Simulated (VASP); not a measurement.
# C in VASP: single point with PBEsol+D4

Aim: the single point of C with PBEsol+D4.

All numbers are computed with VASP 6.6.1; they aren't measurements. Logs are shortened: lines on timing, memory, paths and dates and some standing lists are left out, and cuts for length are marked.

## 1. The cell of the first run

The cell holds a sheet with vacuum, 2 atoms: a = 2.457 Å, b = 2.457 Å, c = 23.800 Å, α = 90.00°, β = 90.00°, γ = 120.00°.

## 2. Single point, PBEsol+D4

INCAR reads:

```
SYSTEM = C
PREC = Accurate
ENCUT = 520
EDIFF = 1E-6
ISMEAR = 0
SIGMA = 0.03
LREAL = .FALSE.
LASPH = .TRUE.
NELM = 120
ALGO = Normal
ISIF = 2
LWAVE = .FALSE.
LCHARG = .TRUE.
LDIPOL = .TRUE.
IDIPOL = 3
DIPOL = 0.5 0.5 0.294
GGA = PS
IVDW = 13
LELF = .TRUE.
LVHAR = .TRUE.
LVACPOTAV = .TRUE.
NBANDS = 11
GGA_COMPAT = .FALSE.
NELMDL = -8
```

KPOINTS reads:

```
Automatic mesh
0
G
  18 18 1
  0 0 0
```

POSCAR reads:

```
C
1.0
    2.4568680475      0.0000000000      0.0000000000
   -1.2284340237      2.1277101429      0.0000000000
    0.0000000000      0.0000000000     23.8000000000
C
2
Direct
    0.3333333333      0.6666666667      0.2941176471
    0.6666666667      0.3333333333      0.2941176471
```

Potentials or basis: VASP PAW PBE potentials, release 64 (C).

On the command line:

```
$ cat potpaw_PBE.64/C/POTCAR > POTCAR
$ mpirun -np 1 vasp_std > vasp.out
```

OUTCAR:

```text
SYSTEM = C
   PREC = Accurate
   ENCUT = 520
   EDIFF = 1E-6
   ISMEAR = 0
   LREAL = .FALSE.
   LASPH = .TRUE.
   NELM = 120
   ISIF = 2
   GGA = PS
   IVDW = 13
   NELMDL = -8

 ion  position               nearest neighbor table
   1  0.333  0.667  0.294-   2 1.42   2 1.42   2 1.42
   2  0.667  0.333  0.294-   1 1.42   1 1.42   1 1.42

  LATTYP: Found a hexagonal cell.
 ALAT       =     2.4568680475
 C/A-ratio  =     9.6871299312

  Lattice vectors:

 A1 = (   2.4568680475,   0.0000000000,   0.0000000000)
 A2 = (  -1.2284340237,   2.1277101429,   0.0000000000)
 A3 = (   0.0000000000,   0.0000000000,  23.8000000000)

Analysis of symmetry for initial positions (statically):
=====================================================================
 Subroutine PRICEL returns:
 Original cell was already a primitive cell.

 Routine SETGRP: Setting up the symmetry group for a
 hexagonal supercell.

 Subroutine GETGRP returns: Found 24 space group operations
 (whereof 12 operations were pure point group operations)
 out of a pool of 24 trial point group operations.

The static configuration has the point symmetry C_6v.
 The point group associated with its full space group is D_6h.

Analysis of symmetry for dynamics (positions and initial velocities):
=====================================================================
 Subroutine PRICEL returns:
 Original cell was already a primitive cell.

 Routine SETGRP: Setting up the symmetry group for a
 hexagonal supercell.

 Subroutine GETGRP returns: Found 24 space group operations
 (whereof 12 operations were pure point group operations)
 out of a pool of 24 trial point group operations.

The dynamic configuration has the point symmetry C_6v.
 The point group associated with its full space group is D_6h.

 Subroutine INISYM returns: Found 24 space group operations
 (whereof 12 operations are pure point group operations),
 and found     1 'primitive' translations

----------------------------------------------------------------------------------------

                                     Primitive cell

  volume of cell :     124.4146

  direct lattice vectors                    reciprocal lattice vectors
     2.456868047  0.000000000  0.000000000     0.407022266  0.234994415  0.000000000
    -1.228434024  2.127710143  0.000000000     0.000000000  0.469988830  0.000000000
     0.000000000  0.000000000 23.800000000     0.000000000  0.000000000  0.042016807

  length of vectors
     2.456868047  2.456868047 23.800000000     0.469988830  0.469988830  0.042016807

  position of ions in fractional coordinates (direct lattice)
     0.333333333  0.666666667  0.294117647
     0.666666667  0.333333333  0.294117647

  ion indices of the primitive-cell ions
   primitive index   ion index
                 1           1
                 2           2

----------------------------------------------------------------------------------------

 KPOINTS: Automatic mesh

Automatic generation of k-mesh.
 Grid dimensions read from file:
 generate k-points for:   18   18    1

 Generating k-lattice:

  Cartesian coordinates                     Fractional coordinates (reciprocal lattice)
     0.022612348  0.013055245  0.000000000     0.055555556 -0.000000000  0.000000000
     0.000000000  0.026110491  0.000000000     0.000000000  0.055555556  0.000000000
     0.000000000  0.000000000  0.042016807     0.000000000  0.000000000  1.000000000

  Length of vectors
     0.026110491  0.026110491  0.042016807

  Shift w.r.t. Gamma in fractional coordinates (k-lattice)
     0.000000000  0.000000000  0.000000000

 Subroutine IBZKPT returns following result:
 ===========================================

 Found     37 irreducible k-points:

 Following reciprocal coordinates:
            Coordinates               Weight
  0.000000  0.000000  0.000000      1.000000
  0.055556  0.000000  0.000000      6.000000
  0.111111  0.000000  0.000000      6.000000
  0.166667  0.000000  0.000000      6.000000
  0.222222 -0.000000  0.000000      6.000000
  0.277778  0.000000  0.000000      6.000000
[... 16 lines left out ...]
  0.333333  0.111111  0.000000     12.000000
  0.388889  0.111111  0.000000     12.000000
 [... further k-points ...]
   k-points           NKPTS =     37   k-points in BZ     NKDIM =     37   number of bands    NBANDS=     11
   number of dos      NEDOS =    301   number of ions     NIONS =      2
   total plane-waves  NPLWV =  58320
   dimension x,y,z NGX =    18 NGY =   18 NGZ =  180
   dimension x,y,z NGXF=    36 NGYF=   36 NGZF=  360
   ions per type =               2
   NGX,Y,Z   is equivalent  to a cutoff of  12.18, 12.18, 12.57 a.u.
   NGXF,Y,Z  is equivalent  to a cutoff of  24.36, 24.36, 25.15 a.u.
 SYSTEM =  C
   PREC   = accura    normal or accurate (medium, high low for compatibility)
   ISTART =      0    job   : 0-new  1-cont  2-samecut
   ICHARG =      2    charge: 1-file 2-atom 10-const
   ISPIN  =      1    spin polarized calculation?
   LNONCOLLINEAR =      F non collinear calculations
   LSORBIT =      F    spin-orbit coupling
   LASPH  =      T    aspherical Exc in radial PAW
   ENCUT  =  520.0 eV  38.22 Ry    6.18 a.u.   4.57  4.57 44.25*2*pi/ulx,y,z
   NELM   =    120;   NELMIN=  2; NELMDL= -8     # of ELM steps
   EDIFF  = 0.1E-05   stopping-criterion for ELM
   LREAL  =      F    real-space projection
   EDIFFG = 0.1E-04   stopping-criterion for IOM
   NSW    =      0    number of steps for IOM
   IBRION =     -1    ionic relax: 0-MD 1-quasi-New 2-CG
   NFREE  =      0    steps in history (QN), initial steepest desc. (CG)
   ISIF   =      2    stress and relaxation
   ISYM   =      2    0-nonsym 1-usesym 2-fastsym
   POTIM  = 0.5000    time-step for ionic-motion
   TEBEG  =    0.0;   TEEND  =   0.0 temperature during run
   PSTRESS=    0.0 pullay stress
   NELECT =       8.0000    total number of electrons
   NUPDOWN=      -1.0000    fix difference up-down
   EMIN   =  10.00;   EMAX   =-10.00  energy-range for DOS
   EFERMI =   0.00;   METHOD = LEGACY
   ISMEAR =     0;   SIGMA  =   0.03  broadening in eV -4-tet -1-fermi 0-gaus
   EFERMI_NEDOS =   21; number of points for ismear=-14 and -15
   IALGO  =     38    algorithm
   IMIX   =      4    mixing-type and parameters
     AMIX     =   0.40;   BMIX     =  1.00
     AMIX_MAG =   1.60;   BMIX_MAG =  1.00
  volume/ion in A,a.u.               =      62.21       419.80
  Fermi-wavevector in a.u.,A,eV,Ry     =   0.655865  1.239405  5.852666  0.430159
  Thomas-Fermi vector in A             =   1.726876
   LORBIT       =      0    0 simple, 1 ext, 2 COOP (PROOUT), +10 PAW based schemes
   GGA     = PS    functional components
   LHFCALC =     F    Hartree Fock is set to
   AEXX    =    0.0000 exact exchange contribution
   IVDW    =    13    specifies the selected vdW correction
   LEPSILON=     F    determine dielectric tensor
   LRPA    =     F    only Hartree local field effects (RPA)
 non-spin polarized calculation
 Gauss-broadening in eV      SIGMA  =   0.03
  energy-cutoff  :      520.00
  volume of cell :      124.41
 maximum number of plane-waves:      3401
   NGX =  9   NGY =  9   NGZ = 89

 dipolmoment           0.000000      0.000000     -0.000000 electrons x Angstroem

 number of electron       7.9999997 magnetization

 dipolmoment           0.000000      0.000000      0.000002 electrons x Angstroem

 Free energy of the ion-electron system (eV)
  ---------------------------------------------------
  ext. energy  EPLUGINS =         0.00000000
  ---------------------------------------------------
  free energy    TOTEN  =       -19.28181873 eV

  energy without entropy =      -19.28160977  energy(sigma->0) =      -19.28171425

 E-fermi :  -3.0271     XC(G=0):  -1.8297

 val. band max:       -3.0271371532   @ k =   0.3333   0.3333   0.0000
 cond. band min:      -3.0271371483   @ k =   0.3333   0.3333   0.0000
 fundamental gap:      0.0000000048
 Fermi energy:        -3.0271371508

 k-point     1 :       0.0000    0.0000    0.0000
  band No.  band energies     occupation
      1     -22.6006      2.00000
      2     -10.7510      2.00000
      3      -6.0290      2.00000
      4      -6.0290      2.00000
      5       0.3424      0.00000
      6       1.1180      0.00000
      7       1.3455      0.00000
      8       1.9500      0.00000
      9       2.2839      0.00000
     10       3.4053      0.00000
     11       3.8363      0.00000

 k-point     2 :       0.0556    0.0000    0.0000
  band No.  band energies     occupation
      1     -22.5271      2.00000
      2     -10.6629      2.00000
      3      -6.3278      2.00000
      4      -6.1886      2.00000
      5       0.4419      0.00000
      6       1.2193      0.00000
      7       1.4479      0.00000
      8       2.0517      0.00000
      9       2.3855      0.00000
     10       3.5063      0.00000
     11       3.9366      0.00000

 k-point     3 :       0.1111    0.0000    0.0000
  band No.  band energies     occupation
      1     -22.3071      2.00000
      2     -10.3993      2.00000
      3      -7.1490      2.00000
      4      -6.6121      2.00000
      5       0.7404      0.00000
      6       1.5229      0.00000
      7       1.7550      0.00000
      8       2.3567      0.00000
      9       2.6901      0.00000
     10       3.8092      0.00000
     11       4.2373      0.00000
[... 267 lines left out ...]
 k-point    23 :       0.3333    0.1111    0.0000
  band No.  band energies     occupation
      1     -18.8763      2.00000
      2     -13.9541      2.00000
      3     -10.0651      2.00000
      4      -6.5032      2.00000
      5       0.3142      0.00000
      6       5.4596      0.00000
      7       5.8498      0.00000
      8       6.3280      0.00000
      9       6.6697      0.00000
     10       7.2074      0.00000
     11       7.5692      0.00000

 k-point    24 :       0.3889    0.1111    0.0000
  band No.  band energies     occupation
      1     -17.8697      2.00000
      2     -15.2619      2.00000
      3     -10.2910      2.00000
      4      -5.5906      2.00000
      5      -0.8928      0.00000
      6       5.7004      0.00000
      7       6.9598      0.00000
      8       7.7641      0.00000
      9       8.2035      0.00000
     10       8.6877      0.00000
     11       9.0828      0.00000

 [... further k-points ...]

------------------------ aborting loop because EDIFF is reached ----------------------------------------

  DFT-D4 for vdW energy calculation

  Edisp (eV):   -0.09775

  FORCE on cell =-STRESS in cart. coord.  units (eV):
  Direction    XX          YY          ZZ          XY          YZ          ZX
  --------------------------------------------------------------------------------------
  -------------------------------------------------------------------------------------
  Total       0.12327     0.12327    -0.01069     0.00000    -0.00000    -0.00000
  in kB       1.58739     1.58739    -0.13760     0.00000    -0.00000    -0.00000
  external pressure =        1.01 kB  Pullay stress =        0.00 kB

 VOLUME and BASIS-vectors are now :
 -----------------------------------------------------------------------------
  energy-cutoff  :      520.00
  volume of cell :      124.41
      direct lattice vectors                 reciprocal lattice vectors
     2.456868047  0.000000000  0.000000000     0.407022266  0.234994415  0.000000000
    -1.228434024  2.127710143  0.000000000     0.000000000  0.469988830  0.000000000
     0.000000000  0.000000000 23.800000000     0.000000000  0.000000000  0.042016807

 POSITION                                       TOTAL-FORCE (eV/Angst)
 -----------------------------------------------------------------------------------
     -0.00000      1.41847      7.00000        -0.000000      0.000000      0.000000
      1.22843      0.70924      7.00000         0.000000     -0.000000      0.000000
 -----------------------------------------------------------------------------------
    total drift:                                0.000000      0.000000      0.000019

  FREE ENERGIE OF THE ION-ELECTRON SYSTEM (eV)
  ---------------------------------------------------
  free  energy   TOTEN  =       -19.3795653893 eV

  energy  without entropy=      -19.3793564301  energy(sigma->0) =      -19.37946091

 vacuum level on the upper side and lower side of the slab         1.272         1.272
```

It took 52 s on 1 thread of Intel Xeon 8481C, shared host; peak memory 0.24 GiB.

Results:

| Quantity | Value |
| --- | --- |
| Free energy | -19.3796 eV |
| Band gap on the k mesh | zero (filled and empty bands touch) |
| Dispersion energy per atom | -0.049 eV |

Levels at points of the mesh, in eV from the Fermi level:
| k point | band 1 | band 2 | band 3 | band 4 | band 5 | band 6 | band 7 | band 8 |
| --- | --- | --- | --- | --- | --- | --- | --- | --- |
| (0.00, 0.00, 0.00) | -19.57 | -7.72 | -3.00 | -3.00 | 3.37 | 4.15 | 4.37 | 4.98 |
| (0.50, 0.00, 0.00) | -14.25 | -13.31 | -6.43 | -2.39 | 1.66 | 7.45 | 11.26 | 11.40 |

Caveat: the PAW data sets were made with another functional, which shifts forces and pressure a little.
